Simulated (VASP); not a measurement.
# InSe (P-6m2) in VASP: further runs

The runs below take InSe through relaxation of cell and atoms, with revPBE+D3(BJ), PBE+D4.

Everything below comes from runs of VASP 6.6.1. Logs are shortened: lines on timing, memory, paths and dates and some standing lists are left out, and cuts for length are marked.

## 1. The cell of the first run

The structure is hexagonal, space group P-6m2 (No. 187). The conventional cell has a = 4.047 Å, b = 4.047 Å, c = 18.052 Å, α = 90.00°, β = 90.00°, γ = 120.00°. In (site symmetry 3m) has 3 Se at 2.65 Å and 1 In at 2.79 Å within 3.5 Å. Within 3.5 Å of In (site symmetry 3m) lie 3 Se at 2.65 Å and 1 In at 2.79 Å. Se (site symmetry 3m) has 3 In at 2.65 Å within 3.5 Å. Se (site symmetry 3m) has 3 In at 2.65 Å within 3.5 Å.

## 2. Relaxation of cell and atoms, revPBE+D3(BJ)

INCAR

```
ALGO = Normal
EDIFF = 1E-6
EDIFFG = -0.01
ENCUT = 600
GGA = RE
IBRION = 2
ISIF = 3
ISMEAR = -1
IVDW = 12
LASPH = True
LCHARG = False
LREAL = False
LWAVE = False
NELM = 80
NSW = 60
PREC = Accurate
SIGMA = 0.05
```

KPOINTS

```
k-points
0
Gamma
  8 8 2
```

POSCAR

```
InSe
1.0
    4.0473293151      0.0000000000      0.0000000000
   -2.0236646576      3.5050900044      0.0000000000
    0.0000000000      0.0000000000     18.0520649100
In Se
4 4
Direct
    0.3333333333      0.6666666667      0.0773904900
    0.3333333333      0.6666666667      0.9226095100
    0.0000000000      0.0000000000      0.4226063200
    0.0000000000      0.0000000000      0.5773936800
    0.3333333333      0.6666666667      0.3529842800
    0.3333333333      0.6666666667      0.6470157200
    0.6666666667      0.3333333333      0.1469999300
    0.6666666667      0.3333333333      0.8530000700
```

Potentials or basis: VASP PAW PBE potentials, release 64 (In_d, Se).

Launch:

```sh
cat potpaw_PBE.64/In_d/POTCAR potpaw_PBE.64/Se/POTCAR > POTCAR
mpirun -np 1 vasp_std > vasp.out
```

OUTCAR:

```text
EDIFF = 1E-6
   EDIFFG = -0.01
   ENCUT = 600
   GGA = RE
   IBRION = 2
   ISIF = 3
   ISMEAR = -1
   IVDW = 12
   LASPH = True
   LREAL = False
   NELM = 80
   NSW = 60
   PREC = Accurate
 IVDW          = 12

 ion  position               nearest neighbor table
   1  0.333  0.667  0.077-   7 2.65   7 2.65   7 2.65   2 2.79
   2  0.333  0.667  0.923-   8 2.65   8 2.65   8 2.65   1 2.79
   3  0.000  0.000  0.423-   5 2.65   5 2.65   5 2.65   4 2.79
   4  0.000  0.000  0.577-   6 2.65   6 2.65   6 2.65   3 2.79
   5  0.333  0.667  0.353-   3 2.65   3 2.65   3 2.65
   6  0.333  0.667  0.647-   4 2.65   4 2.65   4 2.65
   7  0.667  0.333  0.147-   1 2.65   1 2.65   1 2.65
   8  0.667  0.333  0.853-   2 2.65   2 2.65   2 2.65

  LATTYP: Found a hexagonal cell.
 ALAT       =     4.0473293151
 C/A-ratio  =     4.4602411874

  Lattice vectors:

 A1 = (   4.0473293151,   0.0000000000,   0.0000000000)
 A2 = (  -2.0236646576,   3.5050900044,   0.0000000000)
 A3 = (   0.0000000000,   0.0000000000,  18.0520649100)

Analysis of symmetry for initial positions (statically):
=====================================================================
 Subroutine PRICEL returns:
 Original cell was already a primitive cell.

 Routine SETGRP: Setting up the symmetry group for a
 hexagonal supercell.

 Subroutine GETGRP returns: Found 12 space group operations
 (whereof 12 operations were pure point group operations)
 out of a pool of 24 trial point group operations.

The static configuration has the point symmetry D_3h.

Analysis of symmetry for dynamics (positions and initial velocities):
=====================================================================
 Subroutine PRICEL returns:
 Original cell was already a primitive cell.

 Routine SETGRP: Setting up the symmetry group for a
 hexagonal supercell.

 Subroutine GETGRP returns: Found 12 space group operations
 (whereof 12 operations were pure point group operations)
 out of a pool of 24 trial point group operations.

The dynamic configuration has the point symmetry D_3h.

 Subroutine INISYM returns: Found 12 space group operations
 (whereof 12 operations are pure point group operations),
 and found     1 'primitive' translations

----------------------------------------------------------------------------------------

                                     Primitive cell

  volume of cell :     256.0912

  direct lattice vectors                    reciprocal lattice vectors
     4.047329315  0.000000000  0.000000000     0.247076510  0.142649689  0.000000000
    -2.023664658  3.505090004  0.000000000     0.000000000  0.285299379  0.000000000
     0.000000000  0.000000000 18.052064910     0.000000000  0.000000000  0.055395325

  length of vectors
     4.047329315  4.047329315 18.052064910     0.285299379  0.285299379  0.055395325

  position of ions in fractional coordinates (direct lattice)
     0.333333333  0.666666667  0.077390490
     0.333333333  0.666666667  0.922609510
     0.000000000  0.000000000  0.422606320
     0.000000000  0.000000000  0.577393680
     0.333333333  0.666666667  0.352984280
     0.333333333  0.666666667  0.647015720
     0.666666667  0.333333333  0.146999930
     0.666666667  0.333333333  0.853000070

  ion indices of the primitive-cell ions
   primitive index   ion index
                 1           1
                 2           2
                 3           3
                 4           4
                 5           5
                 6           6
                 7           7
                 8           8

----------------------------------------------------------------------------------------

 KPOINTS: k-points

Automatic generation of k-mesh.
 Grid dimensions read from file:
 generate k-points for:    8    8    2

 Generating k-lattice:

  Cartesian coordinates                     Fractional coordinates (reciprocal lattice)
     0.030884564  0.017831211  0.000000000     0.125000000  0.000000000  0.000000000
     0.000000000  0.035662422  0.000000000     0.000000000  0.125000000  0.000000000
     0.000000000  0.000000000  0.027697662     0.000000000  0.000000000  0.500000000

  Length of vectors
     0.035662422  0.035662422  0.027697662

  Shift w.r.t. Gamma in fractional coordinates (k-lattice)
     0.000000000  0.000000000  0.000000000

 Subroutine IBZKPT returns following result:
 ===========================================

 Found     20 irreducible k-points:

 Following reciprocal coordinates:
            Coordinates               Weight
  0.000000  0.000000  0.000000      1.000000
  0.125000  0.000000  0.000000      6.000000
  0.250000  0.000000  0.000000      6.000000
  0.375000  0.000000  0.000000      6.000000
  0.500000  0.000000  0.000000      3.000000
  0.125000  0.125000  0.000000      6.000000
[... 12 lines left out ...]
  0.250000  0.250000  0.500000      6.000000
  0.375000  0.250000  0.500000      6.000000
   k-points           NKPTS =     20   k-points in BZ     NKDIM =     20   number of bands    NBANDS=     45
   number of dos      NEDOS =    301   number of ions     NIONS =      8
   total plane-waves  NPLWV = 147456
   dimension x,y,z NGX =    32 NGY =   32 NGZ =  144
   dimension x,y,z NGXF=    64 NGYF=   64 NGZF=  288
   ions per type =               4   4
   NGX,Y,Z   is equivalent  to a cutoff of  13.14, 13.14, 13.26 a.u.
   NGXF,Y,Z  is equivalent  to a cutoff of  26.29, 26.29, 26.52 a.u.
 SYSTEM =  unknown system
   PREC   = accura    normal or accurate (medium, high low for compatibility)
   ISTART =      0    job   : 0-new  1-cont  2-samecut
   ICHARG =      2    charge: 1-file 2-atom 10-const
   ISPIN  =      1    spin polarized calculation?
   LNONCOLLINEAR =      F non collinear calculations
   LSORBIT =      F    spin-orbit coupling
   LASPH  =      T    aspherical Exc in radial PAW
   ENCUT  =  600.0 eV  44.10 Ry    6.64 a.u.   8.08  8.08 36.05*2*pi/ulx,y,z
   NELM   =     80;   NELMIN=  2; NELMDL= -5     # of ELM steps
   EDIFF  = 0.1E-05   stopping-criterion for ELM
   LREAL  =      F    real-space projection
   EDIFFG = -.1E-01   stopping-criterion for IOM
   NSW    =     60    number of steps for IOM
   IBRION =      2    ionic relax: 0-MD 1-quasi-New 2-CG
   NFREE  =      1    steps in history (QN), initial steepest desc. (CG)
   ISIF   =      3    stress and relaxation
   ISYM   =      2    0-nonsym 1-usesym 2-fastsym
   POTIM  = 0.5000    time-step for ionic-motion
   TEBEG  =    0.0;   TEEND  =   0.0 temperature during run
   PSTRESS=    0.0 pullay stress
   NELECT =      76.0000    total number of electrons
   NUPDOWN=      -1.0000    fix difference up-down
   EMIN   =  10.00;   EMAX   =-10.00  energy-range for DOS
   EFERMI =   0.00;   METHOD = LEGACY
   ISMEAR =    -1;   SIGMA  =   0.05  broadening in eV -4-tet -1-fermi 0-gaus
   EFERMI_NEDOS =   21; number of points for ismear=-14 and -15
   IALGO  =     38    algorithm
   IMIX   =      4    mixing-type and parameters
     AMIX     =   0.40;   BMIX     =  1.00
     AMIX_MAG =   1.60;   BMIX_MAG =  1.00
  volume/ion in A,a.u.               =      32.01       216.02
  Fermi-wavevector in a.u.,A,eV,Ry     =   1.091980  2.063542 16.223849  1.192419
  Thomas-Fermi vector in A             =   2.228236
   LORBIT       =      0    0 simple, 1 ext, 2 COOP (PROOUT), +10 PAW based schemes
   GGA     = RE    functional components
   LHFCALC =     F    Hartree Fock is set to
   AEXX    =    0.0000 exact exchange contribution
   IVDW    =    12    specifies the selected vdW correction
   LEPSILON=     F    determine dielectric tensor
   LRPA    =     F    only Hartree local field effects (RPA)
 conjugate gradient relaxation of ions
 non-spin polarized calculation
  energy-cutoff  :      600.00
  volume of cell :      256.09
 maximum number of plane-waves:      8588
   NGX = 17   NGY = 17   NGZ = 73

--------------------------------------- Ionic step        1  -------------------------------------------

 number of electron      75.9999992 magnetization

 Free energy of the ion-electron system (eV)
  ---------------------------------------------------
  ext. energy  EPLUGINS =         0.00000000
  ---------------------------------------------------
  free energy    TOTEN  =       -26.19510926 eV

  energy without entropy =      -26.19510260  energy(sigma->0) =      -26.19510593

------------------------ aborting loop because EDIFF is reached ----------------------------------------

 Edisp (eV)   -4.04679

 E8    (eV) :    -2.8857

  FORCE on cell =-STRESS in cart. coord.  units (eV):
  Direction    XX          YY          ZZ          XY          YZ          ZX
  --------------------------------------------------------------------------------------
  -------------------------------------------------------------------------------------
  Total      -0.23442    -0.23442    -0.66100     0.00000     0.00000    -0.00000
  in kB      -1.46663    -1.46663    -4.13542     0.00000     0.00000    -0.00000
  external pressure =       -2.36 kB  Pullay stress =        0.00 kB
[... 115 lines left out ...]
  FREE ENERGIE OF THE ION-ELECTRON SYSTEM (eV)
  ---------------------------------------------------
  free  energy   TOTEN  =       -30.2735845743 eV

  energy  without entropy=      -30.2735819012  energy(sigma->0) =      -30.27358324

[... ionic steps 4 to 18 ...]

--------------------------------------- Ionic step       19  -------------------------------------------

 number of electron      75.9999997 magnetization

------------------------ aborting loop because EDIFF is reached ----------------------------------------

 Edisp (eV)   -4.63184

 E8    (eV) :    -3.3107
[... 81 lines left out ...]
  energy  without entropy=      -30.5022537967  energy(sigma->0) =      -30.50236452

--------------------------------------- Ionic step       21  -------------------------------------------

 number of electron      75.9999998 magnetization

 Free energy of the ion-electron system (eV)
  ---------------------------------------------------
  ext. energy  EPLUGINS =         0.00000000
  ---------------------------------------------------
  free energy    TOTEN  =       -25.87897214 eV

  energy without entropy =      -25.87874060  energy(sigma->0) =      -25.87885637

 E-fermi :   4.6241     XC(G=0):  -8.8826

 val. band max:        4.4248855578   @ k =   0.0000   0.0000   0.0000
 cond. band min:       4.8004826499   @ k =   0.0000   0.0000   0.0000
 fundamental gap:      0.3755970922
 Fermi energy:         4.6240578596

 k-point     1 :       0.0000    0.0000    0.0000
  band No.  band energies     occupation
      1     -10.4826      2.00000
      2     -10.4701      2.00000
      3     -10.2952      2.00000
      4     -10.2952      2.00000
      5     -10.2823      2.00000
      6     -10.2823      2.00000
[... 988 lines left out ...]
  FREE ENERGIE OF THE ION-ELECTRON SYSTEM (eV)
  ---------------------------------------------------
  free  energy   TOTEN  =       -30.5028253859 eV

  energy  without entropy=      -30.5025938491  energy(sigma->0) =      -30.50270962

 reached required accuracy - stopping structural energy minimisation
```

Run time: 65 min. Hardware: 1 thread of Intel Xeon Platinum 8488C (Sapphire Rapids), shared host; peak memory 0.56 GiB.

What came out:

```
Free energy                           : -30.5028 eV
Relaxed volume                        : 28.74 Å³/atom
Relaxed cell                          : a = 4.021 Å, b = 4.021 Å, c = 16.418 Å, α = 90.00°, β = 90.00°, γ = 120.00°
Space group after relaxing (to 0.1 Å) : P-6m2 (No. 187)
Energy gained by relaxing             : 32.6 meV/atom
Ionic steps                           : 21
Pressure after relaxing               : 0.0 GPa
Largest force after relaxing          : 0.009 eV/Å
Band gap on the k mesh                : 0.38 eV
Dispersion energy per atom            : -0.578 eV
```

Forces in eV/Å, atoms in the order of the input:
```
In   0.000  0.000  0.009
In   0.000  0.000 -0.009
In   0.000  0.000 -0.007
In   0.000  0.000  0.007
Se   0.000  0.000 -0.005
Se   0.000  0.000  0.005
Se   0.000  0.000  0.005
Se   0.000  0.000 -0.005
```

The path:
```csv
step,energy change (eV),largest force (eV/Å),pressure (GPa),volume (Å³)
1,0.0000,0.3413,-0.24,256.09
2,-0.0237,0.2368,-0.32,254.35
3,-0.0317,0.3523,-0.40,252.54
4,-0.0470,0.3391,-0.22,250.29
5,-0.0760,0.2986,0.38,243.63
6,-0.0493,0.2120,1.83,230.64
7,-0.0800,0.2737,0.77,239.91
8,-0.0994,0.2393,0.53,239.55
9,-0.1374,0.1564,-0.11,238.48
10,-0.1285,0.3203,-1.20,236.33
11,-0.1473,0.1446,-0.57,237.57
12,-0.1720,0.1300,-0.51,235.97
13,-0.2279,0.1052,-0.21,231.11
14,-0.2101,0.1568,0.88,221.19
15,-0.2472,0.0928,0.12,227.69
16,-0.2482,0.0958,0.21,226.74
17,-0.2544,0.0979,0.04,227.93
18,-0.2573,0.1459,-0.20,229.65
19,-0.2606,0.0605,0.04,229.59
20,-0.2606,0.0532,0.07,229.58
21,-0.2609,0.0091,-0.01,229.94
```

Final structure:
```yaml
crystal:
  lattice:
    - [4.02142, 0.00000, 0.00000]
    - [-2.01071, 3.48265, 0.00000]
    - [0.00000, 0.00000, 16.41804]
  atoms:
    - { symbol: In, position: [0.33333, 0.66667, 0.08484] }
    - { symbol: In, position: [0.33333, 0.66667, 0.91516] }
    - { symbol: In, position: [0.00000, 0.00000, 0.41516] }
    - { symbol: In, position: [0.00000, 0.00000, 0.58484] }
    - { symbol: Se, position: [0.33333, 0.66667, 0.33637] }
    - { symbol: Se, position: [0.33333, 0.66667, 0.66363] }
    - { symbol: Se, position: [0.66667, 0.33333, 0.16382] }
    - { symbol: Se, position: [0.66667, 0.33333, 0.83618] }
```

Levels at points of the mesh, in eV from the valence-band top:
| k point | band 36 | band 37 | band 38 | band 39 | band 40 | band 41 |
| --- | --- | --- | --- | --- | --- | --- |
| (0.00, 0.00, 0.00) | -1.16 | -1.16 | 0.00 | 0.38 | 1.85 | 2.10 |
| (0.50, 0.00, 0.00) | -2.00 | -1.89 | -1.61 | 1.27 | 1.29 | 1.80 |
| (0.00, 0.00, 0.50) | -1.19 | -1.00 | -0.95 | 1.21 | 1.32 | 2.18 |
| (0.50, 0.00, 0.50) | -2.08 | -1.72 | -1.55 | 1.10 | 1.21 | 1.74 |

Caveat: the PAW data sets were made with another functional, which shifts forces and pressure a little; spin-orbit coupling is left out, which moves the levels of the heavy elements.

## 3. Relaxation of cell and atoms, PBE+D4

INCAR

```
SYSTEM = InSe
ALGO = Normal ; EDIFF = 1E-6
EDIFFG = -0.01 ; ENCUT = 600
GGA = PE ; IBRION = 2
ISIF = 3 ; ISMEAR = -1
IVDW = 13 ; LASPH = .TRUE.
LCHARG = .FALSE. ; LREAL = .FALSE.
LWAVE = .FALSE. ; NELM = 60
NSW = 60 ; PREC = Accurate
SIGMA = 0.05
```

KPOINTS

```
k-points
0
G
  8 8 2
  0 0 0
```

POSCAR is that of step 2.

Potentials or basis: VASP PAW PBE potentials, release 64 (In_d, Se).

Launch:

```sh
cat potpaw_PBE.64/In_d/POTCAR potpaw_PBE.64/Se/POTCAR > POTCAR
mpirun -np 1 vasp_std > vasp.out
```

Run time: 30 min. Hardware: 1 thread of Intel Xeon 6975P-C (Granite Rapids), shared host; peak memory 0.56 GiB.

It converged, with:

```
Free energy                           : -30.9118 eV
Relaxed volume                        : 29.32 Å³/atom
Relaxed cell                          : a = 4.037 Å, b = 4.037 Å, c = 16.619 Å, α = 90.00°, β = 90.00°, γ = 120.00°
Space group after relaxing (to 0.1 Å) : P-6m2 (No. 187)
Energy gained by relaxing             : 19.2 meV/atom
Ionic steps                           : 20
Pressure after relaxing               : 0.0 GPa
Largest force after relaxing          : 0.007 eV/Å
Band gap on the k mesh                : 0.28 eV
Dispersion energy per atom            : -0.325 eV
```

Forces on the atoms (eV/Å):
```
In   0.000  0.000  0.002
In   0.000  0.000 -0.002
In   0.000  0.000 -0.001
In   0.000  0.000  0.001
Se   0.000  0.000 -0.006
Se   0.000  0.000  0.006
Se   0.000  0.000  0.007
Se   0.000  0.000 -0.007
```

Step by step:
```csv
step,energy change (eV),largest force (eV/Å),pressure (GPa),volume (Å³)
1,0.0000,0.2577,-0.09,256.09
2,-0.0124,0.1558,-0.28,255.44
3,-0.0150,0.1695,-0.40,255.06
4,-0.0242,0.1664,-0.16,252.82
5,-0.0341,0.1589,0.32,248.19
6,-0.0446,0.1278,0.16,247.82
7,-0.0619,0.0602,-0.23,246.83
8,-0.0538,0.1820,-0.96,244.86
9,-0.0654,0.0585,-0.50,246.14
10,-0.0707,0.0581,-0.50,245.45
11,-0.0858,0.0572,-0.44,243.40
12,-0.1114,0.0614,-0.33,239.30
13,-0.1316,0.1107,0.13,231.11
14,-0.1322,0.0899,-0.01,233.18
15,-0.1445,0.0748,0.01,233.16
16,-0.1494,0.1201,0.04,233.12
17,-0.1494,0.1352,0.04,233.12
18,-0.1520,0.0690,0.11,233.30
19,-0.1528,0.0290,0.16,233.51
20,-0.1532,0.0071,-0.04,234.52
```

Final structure:
```cif
data_structure
_symmetry_space_group_name_H-M 'P 1'
_symmetry_Int_Tables_number 1
_cell_length_a 4.0366
_cell_length_b 4.0366
_cell_length_c 16.6195
_cell_angle_alpha 90.000
_cell_angle_beta 90.000
_cell_angle_gamma 120.000
_cell_volume 234.52
loop_
_atom_site_label
_atom_site_type_symbol
_atom_site_fract_x
_atom_site_fract_y
_atom_site_fract_z
_atom_site_occupancy
In1 In 0.33333 0.66667 0.08400 1
In2 In 0.33333 0.66667 0.91600 1
In3 In 0.00000 0.00000 0.41599 1
In4 In 0.00000 0.00000 0.58401 1
Se1 Se 0.33333 0.66667 0.33871 1
Se2 Se 0.33333 0.66667 0.66129 1
Se3 Se 0.66667 0.33333 0.16139 1
Se4 Se 0.66667 0.33333 0.83861 1
```

Levels at points of the mesh, in eV from the valence-band top:
```tsv
k point	band 34	band 35	band 36	band 37	band 38	band 39	band 40	band 41	band 42	band 43
(0.00, 0.00, 0.00)	-1.24	-1.24	-1.17	-1.17	0.00	0.28	1.68	2.00	2.08	4.14
(0.50, 0.00, 0.00)	-2.23	-2.22	-2.02	-1.86	-1.59	1.24	1.27	1.72	1.74	3.35
(0.00, 0.00, 0.50)	-1.20	-1.20	-1.20	-0.98	-0.94	1.11	1.20	2.06	2.09	4.18
(0.50, 0.00, 0.50)	-2.42	-2.10	-2.10	-1.70	-1.55	1.09	1.20	1.68	2.04	3.20
```

Caveat: spin-orbit coupling is left out, which moves the levels of the heavy elements.
